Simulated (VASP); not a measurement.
# Pt (Cmcm) in VASP: single point with r2SCAN

Aim: the single point of Pt with r2SCAN.

All numbers are computed with VASP 6.6.1; they aren't measurements. Logs are shortened: lines on timing, memory, paths and dates and some standing lists are left out, and cuts for length are marked.

## Step 1: The cell of the first run

Symmetry: Cmcm, No. 63, orthorhombic system. The conventional cell has a = 2.723 Å, b = 4.744 Å, c = 4.782 Å, α = 90.00°, β = 90.00°, γ = 90.00°. Within 3.6 Å of Pt (site symmetry m2m) lie 12 Pt at 2.72 to 2.92 Å.

## Step 2: Single point, r2SCAN

The input, POSCAR:

```
Pt
1.0
    1.3617043180     -2.3717540831      0.0000000000
    1.3617043180      2.3717540831      0.0000000000
    0.0000000000      0.0000000000      4.7818276075
Pt
2
Direct
    0.6466310350      0.3533689650      0.2500000000
    0.3533689650      0.6466310350      0.7500000000
```

The input, INCAR.step1:

```
PREC = Accurate
ENCUT = 520
ISMEAR = 0
SIGMA = 0.1
LREAL = F
LASPH = T
NELM = 80
NBANDS = 17
GGA = PE
ALGO = Normal
EDIFF = 1E-4
LWAVE = T
LCHARG = F
```

The input, INCAR.step2:

```
PREC = Accurate
ENCUT = 520
EDIFF = 1E-6
ISMEAR = 0
SIGMA = 0.1
LREAL = F
LASPH = T
NELM = 80
ALGO = Normal
ISIF = 2
LWAVE = F
LCHARG = T
METAGGA = R2SCAN
LMIXTAU = T
LELF = T
LVHAR = T
NBANDS = 17
ISTART = 1
```

The input, KPOINTS:

```
Automatic mesh
0
Gamma
  18 18 10
```

Potentials or basis: VASP PAW PBE potentials, release 64 (Pt).

On the command line:

```
cat potpaw_PBE.64/Pt/POTCAR > POTCAR
cp INCAR.step1 INCAR
mpirun -np 1 vasp_std > vasp.out
cp INCAR.step2 INCAR
mpirun -np 1 vasp_std > vasp.out
```

OUTCAR:

```text
PREC = Accurate
   ENCUT = 520
   EDIFF = 1E-6
   ISMEAR = 0
   LREAL = F
   LASPH = T
   NELM = 80
   ISIF = 2
   METAGGA = R2SCAN
   ISTART = 1

 ion  position               nearest neighbor table
   1  0.647  0.353  0.250-   2 2.77   2 2.77   2 2.92   2 2.92   2 2.92   2 2.92
   2  0.353  0.647  0.750-   1 2.77   1 2.77   1 2.92   1 2.92   1 2.92   1 2.92

  LATTYP: Found a base centered orthorhombic cell.
 ALAT       =     2.7234086360
 B/A-ratio  =     1.7417541031
 C/A-ratio  =     1.7558245003

  Lattice vectors:

 A1 = (   1.3617043180,  -2.3717540831,   0.0000000000)
 A2 = (   1.3617043180,   2.3717540831,   0.0000000000)
 A3 = (   0.0000000000,   0.0000000000,   4.7818276075)

Analysis of symmetry for initial positions (statically):
=====================================================================
 Subroutine PRICEL returns:
 Original cell was already a primitive cell.

 Routine SETGRP: Setting up the symmetry group for a
 base centered orthorhombic supercell.

 Subroutine GETGRP returns: Found  8 space group operations
 (whereof  4 operations were pure point group operations)
 out of a pool of  8 trial point group operations.

The static configuration has the point symmetry C_2h.
 The point group associated with its full space group is D_2h.

Analysis of symmetry for dynamics (positions and initial velocities):
=====================================================================
 Subroutine PRICEL returns:
 Original cell was already a primitive cell.

 Routine SETGRP: Setting up the symmetry group for a
 base centered orthorhombic supercell.

 Subroutine GETGRP returns: Found  8 space group operations
 (whereof  4 operations were pure point group operations)
 out of a pool of  8 trial point group operations.

The dynamic configuration has the point symmetry C_2h.
 The point group associated with its full space group is D_2h.

 Subroutine INISYM returns: Found  8 space group operations
 (whereof  4 operations are pure point group operations),
 and found     1 'primitive' translations

----------------------------------------------------------------------------------------

                                     Primitive cell

  volume of cell :      30.8870

  direct lattice vectors                    reciprocal lattice vectors
     1.361704318 -2.371754083  0.000000000     0.367186909 -0.210814436  0.000000000
     1.361704318  2.371754083  0.000000000     0.367186909  0.210814436  0.000000000
     0.000000000  0.000000000  4.781827608     0.000000000  0.000000000  0.209125063

  length of vectors
     2.734859426  2.734859426  4.781827608     0.423401645  0.423401645  0.209125063

  position of ions in fractional coordinates (direct lattice)
     0.646631035  0.353368965  0.250000000
     0.353368965  0.646631035  0.750000000

  ion indices of the primitive-cell ions
   primitive index   ion index
                 1           1
                 2           2

----------------------------------------------------------------------------------------

 KPOINTS: Automatic mesh

Automatic generation of k-mesh.
 Grid dimensions read from file:
 generate k-points for:   18   18   10

 Generating k-lattice:

  Cartesian coordinates                     Fractional coordinates (reciprocal lattice)
     0.020399273 -0.011711913  0.000000000     0.055555556 -0.000000000  0.000000000
     0.020399273  0.011711913  0.000000000    -0.000000000  0.055555556  0.000000000
     0.000000000  0.000000000  0.020912506     0.000000000  0.000000000  0.100000000

  Length of vectors
     0.023522314  0.023522314  0.020912506

  Shift w.r.t. Gamma in fractional coordinates (k-lattice)
     0.000000000  0.000000000  0.000000000

 Subroutine IBZKPT returns following result:
 ===========================================

 Found    546 irreducible k-points:

 Following reciprocal coordinates:
            Coordinates               Weight
  0.000000  0.000000  0.000000      1.000000
  0.055556 -0.000000  0.000000      4.000000
  0.111111 -0.000000  0.000000      4.000000
  0.166667 -0.000000  0.000000      4.000000
  0.222222 -0.000000  0.000000      4.000000
  0.277778  0.000000  0.000000      4.000000
[... 16 lines left out ...]
 -0.277778  0.055556  0.000000      4.000000
 -0.222222  0.055556  0.000000      4.000000
 [... further k-points ...]
   k-points           NKPTS =    546   k-points in BZ     NKDIM =    546   number of bands    NBANDS=     17
   number of dos      NEDOS =    301   number of ions     NIONS =      2
   total plane-waves  NPLWV =  14400
   dimension x,y,z NGX =    20 NGY =   20 NGZ =   36
   dimension x,y,z NGXF=    40 NGYF=   40 NGZF=   72
   ions per type =               2
   NGX,Y,Z   is equivalent  to a cutoff of  12.16, 12.16, 12.52 a.u.
   NGXF,Y,Z  is equivalent  to a cutoff of  24.32, 24.32, 25.03 a.u.
 SYSTEM =  unknown system
   PREC   = accura    normal or accurate (medium, high low for compatibility)
   ISTART =      1    job   : 0-new  1-cont  2-samecut
   ICHARG =      0    charge: 1-file 2-atom 10-const
   ISPIN  =      1    spin polarized calculation?
   LNONCOLLINEAR =      F non collinear calculations
   LSORBIT =      F    spin-orbit coupling
   LASPH  =      T    aspherical Exc in radial PAW
   ENCUT  =  520.0 eV  38.22 Ry    6.18 a.u.   5.09  5.09  8.89*2*pi/ulx,y,z
   NELM   =     80;   NELMIN=  2; NELMDL=  0     # of ELM steps
   EDIFF  = 0.1E-05   stopping-criterion for ELM
   LREAL  =      F    real-space projection
[... 7 lines left out ...]
   TEBEG  =    0.0;   TEEND  =   0.0 temperature during run
   PSTRESS=    0.0 pullay stress
   NELECT =      20.0000    total number of electrons
   NUPDOWN=      -1.0000    fix difference up-down
   EMIN   =  10.00;   EMAX   =-10.00  energy-range for DOS
   EFERMI =   0.00;   METHOD = LEGACY
   ISMEAR =     0;   SIGMA  =   0.10  broadening in eV -4-tet -1-fermi 0-gaus
   EFERMI_NEDOS =   21; number of points for ismear=-14 and -15
   IALGO  =     38    algorithm
   IMIX   =      4    mixing-type and parameters
     AMIX     =   0.40;   BMIX     =  1.00
     AMIX_MAG =   1.60;   BMIX_MAG =  1.00
  volume/ion in A,a.u.               =      15.44       104.22
  Fermi-wavevector in a.u.,A,eV,Ry     =   1.416313  2.676444 27.292521  2.005944
  Thomas-Fermi vector in A             =   2.537661
   LORBIT       =      0    0 simple, 1 ext, 2 COOP (PROOUT), +10 PAW based schemes
   METAGGA = R2SCAN    functional components
   LHFCALC =     F    Hartree Fock is set to
   AEXX    =    0.0000 exact exchange contribution
   IVDW    =     0    specifies the selected vdW correction
   LEPSILON=     F    determine dielectric tensor
   LRPA    =     F    only Hartree local field effects (RPA)
 non-spin polarized calculation
 Gauss-broadening in eV      SIGMA  =   0.10
  energy-cutoff  :      520.00
  volume of cell :       30.89
 maximum number of plane-waves:       847
   NGX = 11   NGY = 11   NGZ = 17

 number of electron      20.0000004 magnetization

 Free energy of the ion-electron system (eV)
  ---------------------------------------------------
  ext. energy  EPLUGINS =         0.00000000
  ---------------------------------------------------
  free energy    TOTEN  =      -102.88982147 eV

  energy without entropy =     -102.87641884  energy(sigma->0) =     -102.88312015

 E-fermi :  10.5370     XC(G=0): -14.4500

 val. band max:       10.5357721483   @ k =   0.3333   0.2778   0.3000
 cond. band min:      10.5371415407   @ k =   0.3889   0.2222   0.2000
 fundamental gap:      0.0013693924
 Fermi energy:        10.5370124460

 k-point     1 :       0.0000    0.0000    0.0000
  band No.  band energies     occupation
      1       0.3472      2.00000
      2       3.0027      2.00000
      3       6.1509      2.00000
      4       6.7659      2.00000
      5       6.9935      2.00000
      6       7.1906      2.00000
[... 9 lines left out ...]
     16      28.5833      0.00000
     17      32.5188      0.00000

 k-point     2 :       0.0556   -0.0000    0.0000
  band No.  band energies     occupation
      1       0.4681      2.00000
      2       3.1144      2.00000
      3       6.1719      2.00000
      4       6.8183      2.00000
      5       7.0026      2.00000
      6       7.1444      2.00000
[... 9 lines left out ...]
     16      28.7251      0.00000
     17      31.8264      0.00000

 k-point     3 :       0.1111   -0.0000    0.0000
  band No.  band energies     occupation
      1       0.8209      2.00000
      2       3.4285      2.00000
      3       6.1779      2.00000
      4       6.8666      2.00000
      5       6.9875      2.00000
      6       7.2135      2.00000
[... 9 lines left out ...]
     16      28.8923      0.00000
     17      30.4826      0.00000

 k-point     4 :       0.1667   -0.0000    0.0000
  band No.  band energies     occupation
      1       1.3724      2.00000
      2       3.8629      2.00000
      3       6.1005      2.00000
      4       6.7001      2.00000
      5       6.9054      2.00000
      6       7.1350      2.00000
[... 9 lines left out ...]
     16      28.8702      0.00000
     17      29.5792      0.00000

 k-point     5 :       0.2222   -0.0000    0.0000
  band No.  band energies     occupation
      1       2.0543      2.00000
      2       4.2175      2.00000
      3       6.1219      2.00000
      4       6.1468      2.00000
      5       6.4837      2.00000
      6       7.5966      2.00000
[... 9 lines left out ...]
     16      28.2165      0.00000
     17      29.9034      0.00000

 k-point     6 :       0.2778    0.0000    0.0000
  band No.  band energies     occupation
      1       2.7415      2.00000
      2       4.2689      2.00000
      3       5.5079      2.00000
      4       6.3257      2.00000
      5       6.5473      2.00000
      6       7.5782      2.00000
[... 9 lines left out ...]
     16      27.4178      0.00000
     17      29.6767      0.00000

 k-point     7 :       0.3333   -0.0000    0.0000
  band No.  band energies     occupation
      1       3.2610      2.00000
      2       4.1059      2.00000
      3       5.0007      2.00000
      4       6.4893      2.00000
      5       7.0945      2.00000
      6       7.3852      2.00000
[... 9 lines left out ...]
     16      26.6066      0.00000
     17      27.1131      0.00000

 k-point     8 :       0.3889   -0.0000    0.0000
  band No.  band energies     occupation
      1       3.5232      2.00000
      2       3.9083      2.00000
      3       4.6329      2.00000
      4       6.8267      2.00000
      5       7.2290      2.00000
      6       7.4568      2.00000
[... 9 lines left out ...]
     16      24.6145      0.00000
     17      25.9264      0.00000
[... 203 lines left out ...]
      1       3.7345      2.00000
      2       3.7966      2.00000
      3       4.3806      2.00000
      4       7.0501      2.00000
      5       7.2796      2.00000
      6       7.2971      2.00000
[... 9 lines left out ...]
     16      23.6034      0.00000
     17      25.4082      0.00000

 k-point    20 :      -0.4444    0.0556    0.0000
  band No.  band energies     occupation
      1       3.6791      2.00000
      2       3.9082      2.00000
      3       4.5297      2.00000
      4       7.0511      2.00000
      5       7.0593      2.00000
      6       7.4511      2.00000
[... 9 lines left out ...]
     16      24.3893      0.00000
     17      25.7519      0.00000

 k-point    21 :      -0.3889    0.0556    0.0000
  band No.  band energies     occupation
      1       3.5173      2.00000
      2       4.0886      2.00000
      3       4.8232      2.00000
      4       6.6880      2.00000
      5       7.1187      2.00000
      6       7.2635      2.00000
[... 9 lines left out ...]
     16      26.2130      0.00000
     17      26.3234      0.00000

 k-point    22 :      -0.3333    0.0556    0.0000
  band No.  band energies     occupation
      1       3.1233      2.00000
      2       4.2901      2.00000
      3       5.2571      2.00000
      4       6.3691      2.00000
      5       6.7473      2.00000
      6       7.2472      2.00000
[... 9 lines left out ...]
     16      27.0434      0.00000
     17      28.6113      0.00000

 k-point    23 :      -0.2778    0.0556    0.0000
  band No.  band energies     occupation
      1       2.4936      2.00000
      2       4.3802      2.00000
      3       5.8254      2.00000
      4       6.0974      2.00000
      5       6.5176      2.00000
      6       7.4252      2.00000
[... 9 lines left out ...]
     16      27.8550      0.00000
     17      29.9783      0.00000

 k-point    24 :      -0.2222    0.0556    0.0000
  band No.  band energies     occupation
      1       1.7876      2.00000
      2       4.1612      2.00000
      3       5.9718      2.00000
      4       6.5189      2.00000
      5       6.6489      2.00000
      6       7.1932      2.00000
[... 9 lines left out ...]
     16      28.4728      0.00000
     17      29.8921      0.00000

 [... further k-points ...]
[... 5 lines left out ...]
  --------------------------------------------------------------------------------------
  -------------------------------------------------------------------------------------
  Total        0.1421775      0.1407007      0.0833036      0.0000000     -0.0000000      0.0000000
  in kB        7.3750541      7.2984457      4.3211344      0.0000000     -0.0000000      0.0000000
  external PRESSURE =       6.3315447 kB  Pullay stress =       0.0000000 kB

 VOLUME and BASIS-vectors are now :
 -----------------------------------------------------------------------------
  energy-cutoff  :      520.00
  volume of cell :       30.89
      direct lattice vectors                 reciprocal lattice vectors
     1.361704318 -2.371754083  0.000000000     0.367186909 -0.210814436  0.000000000
     1.361704318  2.371754083  0.000000000     0.367186909  0.210814436  0.000000000
     0.000000000  0.000000000  4.781827608     0.000000000  0.000000000  0.209125063

 POSITION                                       TOTAL-FORCE (eV/Angst)
 -----------------------------------------------------------------------------------
      1.36170     -0.69555      1.19546         0.000000     -0.009579     -0.000000
      1.36170      0.69555      3.58637         0.000000      0.009579      0.000000
 -----------------------------------------------------------------------------------
    total drift:                               -0.000000     -0.000000      0.000000

  FREE ENERGIE OF THE ION-ELECTRON SYSTEM (eV)
  ---------------------------------------------------
  free  energy   TOTEN  =      -102.8898214663 eV

  energy  without entropy=     -102.8764188435  energy(sigma->0) =     -102.88312015
```

It took 16 min on 1 thread of Oxide Virtual Turin-like, shared host; peak memory 0.31 GiB.

What came out:

| Quantity | Value |
| --- | --- |
| Free energy | -102.8898 eV |
| Pressure | 0.6 GPa |
| Largest force | 0.010 eV/Å |
| Band gap on the k mesh | zero (bands 10 and 11 overlap by 1.45 eV) |

Forces in eV/Å, atoms in the order of the input:
```
Pt   0.000 -0.010  0.000
Pt   0.000  0.010  0.000
```

Caveat: the PAW data sets were made with another functional, which shifts forces and pressure a little; spin-orbit coupling is left out, which moves the levels of the heavy elements.
